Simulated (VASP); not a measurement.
**SiB4C: single point with PBE**

SiB4C:

```
Si B C
1.0
     3.28778    0.00000    0.00000
     0.00000    3.28778    0.00000
     0.00000    0.00000    5.04575
Si B C
1 4 1
Direct
  0.00000 0.00000 0.00000
  0.00000 0.00000 0.64892
  0.50000 0.50000 0.18714
  0.50000 0.50000 0.81286
  0.00000 0.00000 0.35108
  0.50000 0.50000 0.50000
```

The cell was generated, and may not be a known phase.

```
Program             : VASP 6.6.1
Task                : single point
Functional          : PBE
Potentials or basis : VASP PAW PBE potentials, release 64 (Si, B, C)
Cutoff              : 520 eV
k mesh              : 6 × 6 × 4
Occupations         : gaussian, width 0.1 eV
Spin                : no spin polarisation
```

```
Pressure               : -0.1 GPa
Largest force          : 0.026 eV/Å
Band gap on the k mesh : zero (bands 10 and 11 overlap by 3.59 eV)
```

Forces on the atoms (eV/Å):
```
Si   0.000  0.000  0.000
B    0.000  0.000  0.013
B    0.000  0.000 -0.026
B    0.000  0.000  0.026
B    0.000  0.000 -0.013
C    0.000  0.000  0.000
```

Stress tensor (GPa, compression positive):
```
 0.12  0.00  0.00
 0.00  0.12  0.00
 0.00  0.00 -0.49
```

Levels at points of the mesh, in eV from the Fermi level:
| k point | band 8 | band 9 | band 10 | band 11 | band 12 | band 13 |
| --- | --- | --- | --- | --- | --- | --- |
| (0.00, 0.00, 0.00) | -3.78 | 0.27 | 0.27 | 0.33 | 0.33 | 3.00 |
| (0.50, 0.00, 0.00) | -1.43 | -0.74 | -0.44 | 0.95 | 1.24 | 2.15 |
| (0.50, 0.50, 0.00) | -6.43 | -3.02 | -3.02 | -2.96 | -2.96 | 4.88 |
| (0.00, 0.00, 0.50) | -4.27 | -3.13 | -3.13 | 3.49 | 3.49 | 3.49 |
| (0.50, 0.00, 0.50) | -1.53 | -0.62 | -0.60 | -0.20 | 0.23 | 0.56 |
| (0.50, 0.50, 0.50) | -6.97 | -5.71 | -4.46 | 2.39 | 2.56 | 2.56 |

It took 8.8 s on 1 thread of Intel(R) Xeon(R) 6975P-C (Granite Rapids), with other jobs on the host, peak memory 0.17 GiB.
